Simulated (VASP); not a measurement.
Wanted: the native input for a VASP 6.6.1 run.

```yaml
Task: single point
Functional: PBEsol
Potentials_or_basis: VASP PAW PBE potentials, release 64 (Au)
Cutoff: 400 eV
k_mesh: 3 × 3 × 3
Occupations: methfessel-paxton, width 0.1 eV
Spin: no spin polarisation
Dipole_correction: no
Further_INCAR_settings: ALGO = Normal; EDIFF = 1e-06; NBANDS = 96
```

The structure of Au (a cell with a defect) lies in POSCAR:

```
Au
1.0
   -4.1583739400      4.1583739400      4.1583739400
    4.1583739400     -4.1583739400      4.1583739400
    4.1583739400      4.1583739400     -4.1583739400
Au
15
Direct
    0.1187128000      0.2467611200      0.1287326400
   -0.0192905600      0.2467617800      0.7263802400
    0.0162722900      0.4967378600      0.4810331300
    0.0018099300      0.7468340800      0.2455718100
    0.2298796000     -0.0082541200      0.7627210400
    0.2756659100      0.2467632900      0.5288072800
    0.2487576500      0.7467534000     -0.0013278000
    0.4869871200     -0.0327546100      0.4808158100
    0.5212672200      0.2467648800      0.2665998200
    0.4848998800      0.5017796500      0.0177310800
    0.5017384300      0.7466961400      0.7454975700
    0.7662818600     -0.0032225200      0.2310592000
    0.7190531600      0.2467646200     -0.0282968300
    0.7665086900      0.5262885600      0.7603387800
    0.7487632800      0.7467671600      0.4986766400
```

One way to write it, as run:

INCAR

```
ALGO = Normal
EDIFF = 1E-6
ENCUT = 400
GGA = PS
GGA_COMPAT = False
ISIF = 2
ISMEAR = 1
LASPH = True
LCHARG = True
LELF = True
LREAL = False
LVHAR = True
LWAVE = False
NBANDS = 96
NELM = 120
PREC = Accurate
SIGMA = 0.1
```

KPOINTS

```
k-points
0
Gamma
  3 3 3
```

Potentials or basis: VASP PAW PBE potentials, release 64 (Au).

The run is started by

```sh
$ cat potpaw_PBE.64/Au/POTCAR > POTCAR
$ mpirun -np 1 vasp_std > vasp.out
```

Results of the run:

```
Pressure               : -9.7 GPa
Largest force          : 0.065 eV/Å
Band gap on the k mesh : zero (an odd number of electrons rules out a gap without spin polarisation)
```

Caveat: the PAW data sets were made with another functional, which shifts forces and pressure a little; spin-orbit coupling is left out, which moves the levels of the heavy elements.

Wall time 5.9 min on 1 thread of Oxide Virtual Turin-like Processor, on a shared host, peak memory 0.36 GiB.
